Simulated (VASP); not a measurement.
# BP (R3m) in VASP: notebook

Runs on BP. Level: r2SCAN. Tasks: single point.

Everything below comes from runs of VASP 6.6.1. Logs are shortened: lines on timing, memory, paths and dates and some standing lists are left out, and cuts for length are marked.

### Step 1. The cell of the first run

Symmetry: R3m, No. 160, trigonal system. The conventional cell has a = 3.240 Å, b = 3.240 Å, c = 7.845 Å, α = 90.00°, β = 90.00°, γ = 120.00°. Within 2.6 Å of B (site symmetry 3m) lie 4 P at 1.97 to 1.98 Å. P (site symmetry 3m) has 4 B at 1.97 to 1.98 Å within 2.6 Å.

### Step 2. Single point, r2SCAN (epitaxial 111 strain +1.0%)

Input file POSCAR:

```
BP
1.0
   -0.0176534898      2.2733453358      2.2733453358
    2.2733453358     -0.0176534898      2.2733453358
    2.2733453358      2.2733453358     -0.0176534898
B P
1 1
Direct
   -0.0002845727     -0.0002845727     -0.0002845727
    0.2502845727      0.2502845727      0.2502845727
```

Input file INCAR.step1:

```
SYSTEM = BP
PREC = Accurate
ENCUT = 520
ISMEAR = 0
SIGMA = 0.01
LREAL = .FALSE.
LASPH = .TRUE.
NELM = 80
NBANDS = 11
GGA = PE
ALGO = Normal
EDIFF = 1E-4
LWAVE = .TRUE.
LCHARG = .FALSE.
```

Input file INCAR.step2:

```
SYSTEM = BP
PREC = Accurate
ENCUT = 520
EDIFF = 1E-6
ISMEAR = 0
SIGMA = 0.01
LREAL = .FALSE.
LASPH = .TRUE.
NELM = 80
ALGO = Normal
ISIF = 2
LWAVE = .FALSE.
LCHARG = .TRUE.
METAGGA = R2SCAN
LMIXTAU = .TRUE.
LELF = .TRUE.
LVHAR = .TRUE.
NBANDS = 11
ISTART = 1
```

Input file KPOINTS:

```
regular mesh
0
G
  10 10 10
  0 0 0
```

Potentials or basis: VASP PAW PBE potentials, release 64 (B, P).

Run with:

```sh
$ cat potpaw_PBE.64/B/POTCAR potpaw_PBE.64/P/POTCAR > POTCAR
$ cp INCAR.step1 INCAR
$ mpirun -np 1 vasp_std > vasp.out
$ cp INCAR.step2 INCAR
$ mpirun -np 1 vasp_std > vasp.out
```

OUTCAR:

```text
SYSTEM = BP
   PREC = Accurate
   ENCUT = 520
   EDIFF = 1E-6
   ISMEAR = 0
   LREAL = .FALSE.
   LASPH = .TRUE.
   NELM = 80
   ISIF = 2
   METAGGA = R2SCAN
   ISTART = 1

 ion  position               nearest neighbor table
   1  1.000  1.000  1.000-   2 1.97   2 1.98   2 1.98   2 1.98
   2  0.250  0.250  0.250-   1 1.97   1 1.98   1 1.98   1 1.98

  LATTYP: Found a trigonal (rhomboedric) cell.
 ALAT       =     3.2150442730
 COS(alpha) =     0.4922197354

  Lattice vectors:

 A1 = (  -0.0176534898,   2.2733453358,   2.2733453358)
 A2 = (   2.2733453358,  -0.0176534898,   2.2733453358)
 A3 = (   2.2733453358,   2.2733453358,  -0.0176534898)

Analysis of symmetry for initial positions (statically):
=====================================================================
 Subroutine PRICEL returns:
 Original cell was already a primitive cell.

 Routine SETGRP: Setting up the symmetry group for a
 trigonal (rhombohedral) supercell.

 Subroutine GETGRP returns: Found  6 space group operations
 (whereof  6 operations were pure point group operations)
 out of a pool of 12 trial point group operations.

The static configuration has the point symmetry C_3v.

Analysis of symmetry for dynamics (positions and initial velocities):
=====================================================================
 Subroutine PRICEL returns:
 Original cell was already a primitive cell.

 Routine SETGRP: Setting up the symmetry group for a
 trigonal (rhombohedral) supercell.

 Subroutine GETGRP returns: Found  6 space group operations
 (whereof  6 operations were pure point group operations)
 out of a pool of 12 trial point group operations.

The dynamic configuration has the point symmetry C_3v.

 Subroutine INISYM returns: Found  6 space group operations
 (whereof  6 operations are pure point group operations),
 and found     1 'primitive' translations

----------------------------------------------------------------------------------------

                                     Primitive cell

  volume of cell :      23.7714

  direct lattice vectors                    reciprocal lattice vectors
    -0.017653490  2.273345336  2.273345336    -0.217394733  0.219096107  0.219096107
     2.273345336 -0.017653490  2.273345336     0.219096107 -0.217394733  0.219096107
     2.273345336  2.273345336 -0.017653490     0.219096107  0.219096107 -0.217394733

  length of vectors
     3.215044273  3.215044273  3.215044273     0.378505849  0.378505849  0.378505849

  position of ions in fractional coordinates (direct lattice)
     0.999715427  0.999715427  0.999715427
     0.250284573  0.250284573  0.250284573

  ion indices of the primitive-cell ions
   primitive index   ion index
                 1           1
                 2           2

----------------------------------------------------------------------------------------

 KPOINTS: regular mesh

Automatic generation of k-mesh.
 Grid dimensions read from file:
 generate k-points for:   10   10   10

 Generating k-lattice:

  Cartesian coordinates                     Fractional coordinates (reciprocal lattice)
    -0.021739473  0.021909611  0.021909611     0.100000000  0.000000000 -0.000000000
     0.021909611 -0.021739473  0.021909611     0.000000000  0.100000000 -0.000000000
     0.021909611  0.021909611 -0.021739473     0.000000000  0.000000000  0.100000000

  Length of vectors
     0.037850585  0.037850585  0.037850585

  Shift w.r.t. Gamma in fractional coordinates (k-lattice)
     0.000000000  0.000000000  0.000000000

 Subroutine IBZKPT returns following result:
 ===========================================

 Found    116 irreducible k-points:

 Following reciprocal coordinates:
            Coordinates               Weight
  0.000000  0.000000  0.000000      1.000000
  0.100000  0.000000  0.000000      6.000000
  0.200000  0.000000  0.000000      6.000000
  0.300000  0.000000  0.000000      6.000000
  0.400000 -0.000000 -0.000000      6.000000
  0.500000  0.000000  0.000000      3.000000
[... 16 lines left out ...]
  0.300000  0.300000  0.000000      6.000000
  0.400000  0.300000  0.000000     12.000000
 [... further k-points ...]
   k-points           NKPTS =    116   k-points in BZ     NKDIM =    116   number of bands    NBANDS=     11
   number of dos      NEDOS =    301   number of ions     NIONS =      2
   total plane-waves  NPLWV =  13824
   dimension x,y,z NGX =    24 NGY =   24 NGZ =   24
   dimension x,y,z NGXF=    48 NGYF=   48 NGZF=   48
   ions per type =               1   1
   NGX,Y,Z   is equivalent  to a cutoff of  12.41, 12.41, 12.41 a.u.
   NGXF,Y,Z  is equivalent  to a cutoff of  24.82, 24.82, 24.82 a.u.
 SYSTEM =  BP
   PREC   = accura    normal or accurate (medium, high low for compatibility)
   ISTART =      1    job   : 0-new  1-cont  2-samecut
   ICHARG =      0    charge: 1-file 2-atom 10-const
   ISPIN  =      1    spin polarized calculation?
   LNONCOLLINEAR =      F non collinear calculations
   LSORBIT =      F    spin-orbit coupling
   LASPH  =      T    aspherical Exc in radial PAW
   ENCUT  =  520.0 eV  38.22 Ry    6.18 a.u.   5.98  5.98  5.98*2*pi/ulx,y,z
   NELM   =     80;   NELMIN=  2; NELMDL=  0     # of ELM steps
   EDIFF  = 0.1E-05   stopping-criterion for ELM
   LREAL  =      F    real-space projection
   EDIFFG = 0.1E-04   stopping-criterion for IOM
   NSW    =      0    number of steps for IOM
   IBRION =     -1    ionic relax: 0-MD 1-quasi-New 2-CG
   NFREE  =      0    steps in history (QN), initial steepest desc. (CG)
   ISIF   =      2    stress and relaxation
   ISYM   =      2    0-nonsym 1-usesym 2-fastsym
   POTIM  = 0.5000    time-step for ionic-motion
   TEBEG  =    0.0;   TEEND  =   0.0 temperature during run
   PSTRESS=    0.0 pullay stress
   NELECT =       8.0000    total number of electrons
   NUPDOWN=      -1.0000    fix difference up-down
   EMIN   =  10.00;   EMAX   =-10.00  energy-range for DOS
   EFERMI =   0.00;   METHOD = LEGACY
   ISMEAR =     0;   SIGMA  =   0.01  broadening in eV -4-tet -1-fermi 0-gaus
   EFERMI_NEDOS =   21; number of points for ismear=-14 and -15
   IALGO  =     38    algorithm
   IMIX   =      4    mixing-type and parameters
     AMIX     =   0.40;   BMIX     =  1.00
     AMIX_MAG =   1.60;   BMIX_MAG =  1.00
  volume/ion in A,a.u.               =      11.89        80.21
  Fermi-wavevector in a.u.,A,eV,Ry     =   1.138727  2.151882 17.642664  1.296699
  Thomas-Fermi vector in A             =   2.275431
   LORBIT       =      0    0 simple, 1 ext, 2 COOP (PROOUT), +10 PAW based schemes
   METAGGA = R2SCAN    functional components
   LHFCALC =     F    Hartree Fock is set to
   AEXX    =    0.0000 exact exchange contribution
   IVDW    =     0    specifies the selected vdW correction
   LEPSILON=     F    determine dielectric tensor
   LRPA    =     F    only Hartree local field effects (RPA)
 non-spin polarized calculation
 Gauss-broadening in eV      SIGMA  =   0.01
  energy-cutoff  :      520.00
  volume of cell :       23.77
 maximum number of plane-waves:       651
   NGX = 11   NGY = 11   NGZ = 11

 number of electron       7.9999999 magnetization

 Free energy of the ion-electron system (eV)
  ---------------------------------------------------
  ext. energy  EPLUGINS =         0.00000000
  ---------------------------------------------------
  free energy    TOTEN  =       -17.30364357 eV

  energy without entropy =      -17.30364357  energy(sigma->0) =      -17.30364357

 E-fermi :   7.2964     XC(G=0): -11.4226

 val. band max:        7.2428350047   @ k =   0.0000   0.0000   0.0000
 cond. band min:       8.6482458427   @ k =   0.4000   0.4000  -0.0000
 fundamental gap:      1.4054108380
 Fermi energy:         7.2963542434

 k-point     1 :       0.0000    0.0000    0.0000
  band No.  band energies     occupation
      1      -8.9166      2.00000
      2       7.1540      2.00000
      3       7.1540      2.00000
      4       7.2428      2.00000
      5      10.7319      0.00000
      6      10.7319      0.00000
      7      10.9253      0.00000
      8      14.9271      0.00000
      9      19.4615      0.00000
     10      19.7841      0.00000
     11      19.7841      0.00000

 k-point     2 :       0.1000    0.0000    0.0000
  band No.  band energies     occupation
      1      -8.7311      2.00000
      2       5.7935      2.00000
      3       6.8540      2.00000
      4       6.9281      2.00000
      5      11.1557      0.00000
      6      11.2236      0.00000
      7      11.3671      0.00000
      8      15.4727      0.00000
      9      19.1078      0.00000
     10      19.1522      0.00000
     11      20.0365      0.00000

 k-point     3 :       0.2000    0.0000    0.0000
  band No.  band energies     occupation
      1      -8.1820      2.00000
      2       3.3548      2.00000
      3       6.2825      2.00000
      4       6.3431      2.00000
      5      11.5127      0.00000
      6      11.9171      0.00000
      7      12.0782      0.00000
      8      16.7663      0.00000
      9      18.4852      0.00000
     10      18.6094      0.00000
     11      20.9059      0.00000

 k-point     4 :       0.3000    0.0000    0.0000
  band No.  band energies     occupation
      1      -7.3020      2.00000
      2       0.9121      2.00000
      3       5.7811      2.00000
      4       5.8263      2.00000
      5      11.4311      0.00000
      6      12.2895      0.00000
      7      12.4227      0.00000
      8      17.8338      0.00000
      9      19.0553      0.00000
     10      19.2595      0.00000
     11      21.1251      0.00000

 k-point     5 :       0.4000   -0.0000   -0.0000
  band No.  band energies     occupation
      1      -6.2131      2.00000
      2      -1.1664      2.00000
      3       5.4631      2.00000
      4       5.4963      2.00000
      5      11.3126      0.00000
      6      12.2387      0.00000
      7      12.3623      0.00000
      8      18.0963      0.00000
      9      20.7967      0.00000
     10      21.0243      0.00000
     11      22.0815      0.00000
[... 211 lines left out ...]
 k-point    21 :      -0.3000    0.2000    0.0000
  band No.  band energies     occupation
      1      -5.9846      2.00000
      2      -0.0975      2.00000
      3       2.3517      2.00000
      4       5.2158      2.00000
      5      11.4440      0.00000
      6      13.7156      0.00000
      7      14.5525      0.00000
      8      17.1610      0.00000
      9      18.1449      0.00000
     10      20.4464      0.00000
     11      24.9449      0.00000

 k-point    22 :      -0.2000    0.2000    0.0000
  band No.  band energies     occupation
      1      -7.0069      2.00000
      2       1.6869      2.00000
      3       2.8577      2.00000
      4       5.9093      2.00000
      5      12.0208      0.00000
      6      12.8686      0.00000
      7      13.9747      0.00000
      8      16.1142      0.00000
      9      17.2276      0.00000
     10      21.4990      0.00000
     11      23.6675      0.00000

 k-point    23 :       0.3000    0.3000    0.0000
  band No.  band energies     occupation
      1      -6.7235      2.00000
      2       2.0863      2.00000
      3       3.7754      2.00000
      4       3.8966      2.00000
      5       8.9339      0.00000
      6      11.4434      0.00000
      7      16.5584      0.00000
      8      16.5601      0.00000
      9      20.9397      0.00000
     10      22.1542      0.00000
     11      24.5982      0.00000

 k-point    24 :       0.4000    0.3000    0.0000
  band No.  band energies     occupation
      1      -5.8693      2.00000
      2       0.6873      2.00000
      3       2.9577      2.00000
      4       3.5898      2.00000
      5       9.2635      0.00000
      6      11.0964      0.00000
      7      17.1617      0.00000
      8      17.2722      0.00000
      9      22.0055      0.00000
     10      23.1270      0.00000
     11      25.0745      0.00000

 [... further k-points ...]

------------------------ aborting loop because EDIFF is reached ----------------------------------------

  FORCE on cell =-STRESS in cart. coord.  units (eV):
  Direction    XX          YY          ZZ          XY          YZ          ZX
  --------------------------------------------------------------------------------------
  -------------------------------------------------------------------------------------
  Total       -0.5145403     -0.5145403     -0.5145403      0.2194979      0.2194979      0.2194979
  in kB      -34.6796239    -34.6796239    -34.6796239     14.7939880     14.7939880     14.7939880
  external PRESSURE =     -34.6796239 kB  Pullay stress =       0.0000000 kB

 VOLUME and BASIS-vectors are now :
 -----------------------------------------------------------------------------
  energy-cutoff  :      520.00
  volume of cell :       23.77
      direct lattice vectors                 reciprocal lattice vectors
    -0.017653490  2.273345336  2.273345336    -0.217394733  0.219096107  0.219096107
     2.273345336 -0.017653490  2.273345336     0.219096107 -0.217394733  0.219096107
     2.273345336  2.273345336 -0.017653490     0.219096107  0.219096107 -0.217394733

 POSITION                                       TOTAL-FORCE (eV/Angst)
 -----------------------------------------------------------------------------------
      4.52775      4.52775      4.52775         0.000577      0.000577      0.000577
      1.13355      1.13355      1.13355        -0.000577     -0.000577     -0.000577
 -----------------------------------------------------------------------------------
    total drift:                                0.000012      0.000012      0.000012

  FREE ENERGIE OF THE ION-ELECTRON SYSTEM (eV)
  ---------------------------------------------------
  free  energy   TOTEN  =       -17.3036435686 eV

  energy  without entropy=      -17.3036435686  energy(sigma->0) =      -17.30364357
```

Wall time 97 s (1 thread of Intel Xeon 8259CL, shared host); peak memory 0.16 GiB.

What came out:

* Free energy: -17.3036 eV
* Pressure: -3.5 GPa
* Band gap on the k mesh: 1.41 eV (least direct gap 3.49 eV)

Stress tensor (GPa, compression positive):
```
-3.47  1.48  1.48
 1.48 -3.47  1.48
 1.48  1.48 -3.47
```

Caveat: the cell differs from its parent crystal (epitaxial 111 strain +1.0%); the cell stands under tension; the PAW data sets were made with another functional, which shifts forces and pressure a little.

(Continued in part 2 of 2.)
